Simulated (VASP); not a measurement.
As:

```
CELL_PARAMETERS angstrom
1.88080 1.08588 3.51406
-1.88080 1.08588 3.51406
0.00000 -2.17176 3.51406
ATOMIC_POSITIONS crystal
As 0.22600 0.22600 0.22600
As 0.77400 0.77400 0.77400
```

Base run:

```yaml
Program: VASP 6.6.1
Functional: PBE0
Potentials_or_basis: VASP PAW PBE potentials, release 64 (As)
Cutoff: 520 eV
k_mesh: 5 × 5 × 5
Occupations: fermi-dirac, width 0.05 eV
Spin: no spin polarisation
```

Its results: band gap on the k mesh 0.74 eV (least direct gap 1.14 eV); pressure 0.2 GPa; largest force 0.031 eV/Å.

**Question.** The run is repeated on the same cell with these changes: functional from PBE0 to PBEsol-based global hybrid with 25 % exact exchange; further incar settings from ALGO = Normal; EDIFF = 1e-06; NBANDS = 12 to ALGO = Normal; EDIFF = 1e-07; NBANDS = 12. What comes out?

**Answer.** Band gap on the k mesh 0.72 eV (least direct gap 1.14 eV); pressure -2.0 GPa; largest force 0.074 eV/Å.

Caveats: the PAW data sets were made with another functional, which shifts forces and pressure a little.

A k mesh can miss the band edges.

Of two timed runs behind this (inputs of 2 atoms), the shorter needed 23 min of wall time and the longer 26 min, on one MPI rank of virtual AMD Turin. For example: PBE0 single point, 23 min. Launch command: `mpirun -np 1 vasp_std > vasp.out`. The hosts were shared with other jobs.
